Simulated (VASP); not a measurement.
# Ti3B2 (R-3m) in VASP: further runs

The runs below take Ti3B2 through single point, relaxation of cell and atoms, with PBE.

Everything below comes from runs of VASP 6.6.1. Logs are shortened: lines on timing, memory, paths and dates and some standing lists are left out, and cuts for length are marked.

### Step 1. The cell of the first run

It takes space group R-3m (No. 166, trigonal). Conventional cell: a = 3.057 Å, b = 3.057 Å, c = 21.256 Å, α = 90.00°, β = 90.00°, γ = 120.00°. Ti (site symmetry -3m) has 6 B at 2.26 Å and 12 Ti at 3.06 to 3.17 Å within 3.2 Å. Ti (site symmetry 3m) has 3 B at 2.14 Å and 3 Ti at 2.54 Å within 2.8 Å. B (site symmetry 3m) has 6 Ti at 2.14 to 2.26 Å within 2.8 Å.

### Step 2. Single point, PBE

File INCAR:

```
SYSTEM = Ti3B2
ALGO = Normal
EDIFF = 1E-6
ENCUT = 500
GGA = PE
GGA_COMPAT = .FALSE.
ISIF = 2
ISMEAR = 0
LASPH = .TRUE.
LCHARG = .FALSE.
LREAL = .FALSE.
LWAVE = .FALSE.
NBANDS = 29
NELM = 120
PREC = Accurate
SIGMA = 0.1
```

File KPOINTS:

```
k-points
0
G
  6 6 6
  0 0 0
```

File POSCAR:

```
Ti3B2
1.0
    1.5284978838      0.8824786646      7.0853630305
   -1.5284978838      0.8824786646      7.0853630305
    0.0000000000     -1.7649573293      7.0853630305
Ti B
3 2
Direct
    0.0000000000      0.0000000000      0.0000000000
    0.2095000000      0.2095000000      0.2095000000
    0.7905000000      0.7905000000      0.7905000000
    0.4000000000      0.4000000000      0.4000000000
    0.6000000000      0.6000000000      0.6000000000
```

Potentials or basis: VASP PAW PBE potentials, release 64 (Ti_sv, B).

The run is started by

```bash
> cat potpaw_PBE.64/Ti_sv/POTCAR potpaw_PBE.64/B/POTCAR > POTCAR
> mpirun -np 1 vasp_std > vasp.out
```

OUTCAR:

```text
SYSTEM = Ti3B2
   EDIFF = 1E-6
   ENCUT = 500
   GGA = PE
   ISIF = 2
   ISMEAR = 0
   LASPH = .TRUE.
   LREAL = .FALSE.
   NELM = 120
   PREC = Accurate

 ion  position               nearest neighbor table
   1  0.000  0.000  0.000-   5 2.26   4 2.26   5 2.26   5 2.26   4 2.26   4 2.26
   2  0.209  0.209  0.209-   5 2.14   5 2.14   5 2.14   3 2.54   3 2.54   3 2.54
   3  0.791  0.791  0.791-   4 2.14   4 2.14   4 2.14   2 2.54   2 2.54   2 2.54
   4  0.400  0.400  0.400-   3 2.14   3 2.14   3 2.14   1 2.26   1 2.26   1 2.26
   5  0.600  0.600  0.600-   2 2.14   2 2.14   2 2.14   1 2.26   1 2.26   1 2.26

  LATTYP: Found a trigonal (rhomboedric) cell.
 ALAT       =     7.3018794600
 COS(alpha) =     0.9123624232

  Lattice vectors:

 A1 = (   1.5284978838,   0.8824786646,   7.0853630305)
 A2 = (  -1.5284978838,   0.8824786646,   7.0853630305)
 A3 = (   0.0000000000,  -1.7649573293,   7.0853630305)

Analysis of symmetry for initial positions (statically):
=====================================================================
 Subroutine PRICEL returns:
 Original cell was already a primitive cell.

 Routine SETGRP: Setting up the symmetry group for a
 trigonal (rhombohedral) supercell.

 Subroutine GETGRP returns: Found 12 space group operations
 (whereof 12 operations were pure point group operations)
 out of a pool of 12 trial point group operations.

The static configuration has the point symmetry D_3d.

Analysis of symmetry for dynamics (positions and initial velocities):
=====================================================================
 Subroutine PRICEL returns:
 Original cell was already a primitive cell.

 Routine SETGRP: Setting up the symmetry group for a
 trigonal (rhombohedral) supercell.

 Subroutine GETGRP returns: Found 12 space group operations
 (whereof 12 operations were pure point group operations)
 out of a pool of 12 trial point group operations.

The dynamic configuration has the point symmetry D_3d.

 Subroutine INISYM returns: Found 12 space group operations
 (whereof 12 operations are pure point group operations),
 and found     1 'primitive' translations

----------------------------------------------------------------------------------------

                                     Primitive cell

  volume of cell :      57.3433

  direct lattice vectors                    reciprocal lattice vectors
[... 88 lines left out ...]
   LNONCOLLINEAR =      F non collinear calculations
   LSORBIT =      F    spin-orbit coupling
   LASPH  =      T    aspherical Exc in radial PAW
   ENCUT  =  500.0 eV  36.75 Ry    6.06 a.u.  13.31 13.31 13.31*2*pi/ulx,y,z
   NELM   =    120;   NELMIN=  2; NELMDL= -5     # of ELM steps
   EDIFF  = 0.1E-05   stopping-criterion for ELM
   LREAL  =      F    real-space projection
   EDIFFG = 0.1E-04   stopping-criterion for IOM
   NSW    =      0    number of steps for IOM
   IBRION =     -1    ionic relax: 0-MD 1-quasi-New 2-CG
   NFREE  =      0    steps in history (QN), initial steepest desc. (CG)
   ISIF   =      2    stress and relaxation
   ISYM   =      2    0-nonsym 1-usesym 2-fastsym
   POTIM  = 0.5000    time-step for ionic-motion
   TEBEG  =    0.0;   TEEND  =   0.0 temperature during run
   PSTRESS=    0.0 pullay stress
   NELECT =      42.0000    total number of electrons
   NUPDOWN=      -1.0000    fix difference up-down
   EMIN   =  10.00;   EMAX   =-10.00  energy-range for DOS
   EFERMI =   0.00;   METHOD = LEGACY
   ISMEAR =     0;   SIGMA  =   0.10  broadening in eV -4-tet -1-fermi 0-gaus
   EFERMI_NEDOS =   21; number of points for ismear=-14 and -15
   IALGO  =     38    algorithm
   IMIX   =      4    mixing-type and parameters
     AMIX     =   0.40;   BMIX     =  1.00
     AMIX_MAG =   1.60;   BMIX_MAG =  1.00
  volume/ion in A,a.u.               =      11.47        77.39
  Fermi-wavevector in a.u.,A,eV,Ry     =   1.475697  2.788663 29.629148  2.177681
  Thomas-Fermi vector in A             =   2.590314
   LORBIT       =      0    0 simple, 1 ext, 2 COOP (PROOUT), +10 PAW based schemes
   GGA     = PE    functional components
   LHFCALC =     F    Hartree Fock is set to
   AEXX    =    0.0000 exact exchange contribution
   IVDW    =     0    specifies the selected vdW correction
   LEPSILON=     F    determine dielectric tensor
   LRPA    =     F    only Hartree local field effects (RPA)
 non-spin polarized calculation
 Gauss-broadening in eV      SIGMA  =   0.10
  energy-cutoff  :      500.00
  volume of cell :       57.34
 maximum number of plane-waves:      1489
 NGX is ok and might be reduce to    54

 number of electron      41.9999995 magnetization

 Free energy of the ion-electron system (eV)
  ---------------------------------------------------
  ext. energy  EPLUGINS =         0.00000000
  ---------------------------------------------------
  free energy    TOTEN  =       -36.99496006 eV

  energy without entropy =      -36.97218016  energy(sigma->0) =      -36.98357011

 E-fermi :   8.6033     XC(G=0): -12.3101

 val. band max:        8.5925406397   @ k =   0.3333   0.3333   0.3333
 cond. band min:       8.6078779502   @ k =   0.3333   0.3333   0.0000
 fundamental gap:      0.0153373105
 Fermi energy:         8.6032625757

 k-point     1 :       0.0000    0.0000    0.0000
  band No.  band energies     occupation
      1     -47.3352      2.00000
      2     -47.1589      2.00000
      3     -46.8732      2.00000
      4     -23.7920      2.00000
      5     -23.6794      2.00000
      6     -23.4113      2.00000
[... 757 lines left out ...]
     28      12.7665      0.00000
     29      12.8736      0.00000

 [... further k-points ...]
[... 5 lines left out ...]
  --------------------------------------------------------------------------------------
  -------------------------------------------------------------------------------------
  Total        7.5301905      7.5301905      5.7492938      0.0000000     -0.0000000      0.0000000
  in kB      210.3943798    210.3943798    160.6359237      0.0000000     -0.0000000      0.0000000
  external PRESSURE =     193.8082278 kB  Pullay stress =       0.0000000 kB

 VOLUME and BASIS-vectors are now :
 -----------------------------------------------------------------------------
  energy-cutoff  :      500.00
  volume of cell :       57.34
      direct lattice vectors                 reciprocal lattice vectors
     1.528497884  0.882478665  7.085363030     0.327118543  0.188861979  0.047045343
    -1.528497884  0.882478665  7.085363030    -0.327118543  0.188861979  0.047045343
     0.000000000 -1.764957329  7.085363030     0.000000000 -0.377723957  0.047045343

 POSITION                                       TOTAL-FORCE (eV/Angst)
 -----------------------------------------------------------------------------------
      0.00000      0.00000      0.00000         0.000000     -0.000000      0.000000
      0.00000     -0.00000      4.45315         0.000000     -0.000000      2.360715
      0.00000     -0.00000     16.80294         0.000000      0.000000     -2.360715
      0.00000     -0.00000      8.50244         0.000000      0.000000     -0.547970
      0.00000     -0.00000     12.75365         0.000000     -0.000000      0.547970
 -----------------------------------------------------------------------------------
    total drift:                               -0.000000      0.000000     -0.000000

  FREE ENERGIE OF THE ION-ELECTRON SYSTEM (eV)
  ---------------------------------------------------
  free  energy   TOTEN  =       -36.9949600579 eV

  energy  without entropy=      -36.9721801577  energy(sigma->0) =      -36.98357011
```

stdout:

```text
POSCAR found type information on POSCAR TiB
 POSCAR found :  2 types and       5 ions
 scaLAPACK will be used
 LDA part: xc-table for (Slater+PW92), standard interpolation
 POSCAR, INCAR and KPOINTS ok, starting setup
 FFT: planning ... GRIDC
 FFT: planning ... GRID_SOFT
 FFT: planning ... GRID
 WAVECAR not read
 entering main loop
```

It took 5.1 min on 1 thread of Intel Xeon (Emerald Rapids), shared host; peak memory 0.39 GiB.

What came out:

| Property | Result |
| --- | --- |
| Free energy | -36.9950 eV |
| Pressure | 19.4 GPa |
| Largest force | 2.361 eV/Å |
| Band gap on the k mesh | zero (bands 21 and 22 overlap by 0.97 eV) |

Forces on the atoms (eV/Å):
```
Ti   0.000  0.000  0.000
Ti   0.000  0.000  2.361
Ti   0.000  0.000 -2.361
B    0.000  0.000 -0.548
B    0.000  0.000  0.548
```

Stress tensor (GPa, compression positive):
```
21.04  0.00  0.00
 0.00 21.04  0.00
 0.00  0.00 16.06
```

Levels at points of the mesh, in eV from the Fermi level:
```csv
k point,band 18,band 19,band 20,band 21,band 22,band 23,band 24,band 25
"(0.00, 0.00, 0.00)",-0.79,0.32,0.32,0.36,1.42,1.42,2.07,2.07
"(0.50, 0.00, 0.00)",-1.59,-0.96,-0.49,-0.26,0.92,1.75,1.98,2.18
"(0.50, 0.50, 0.00)",-1.22,-1.07,-0.49,-0.36,-0.21,1.96,2.64,3.50
"(0.50, 0.50, 0.50)",-0.42,-0.21,-0.21,0.15,1.02,1.02,2.65,2.65
```

Caveat: the k points lie up to 0.40 Å⁻¹ apart, too coarse for converged energies and pressures of a metal; forces of over 1 eV/Å act on the atoms, so gaps and moduli don't describe the material at rest.

(Continued in part 2 of 2.)
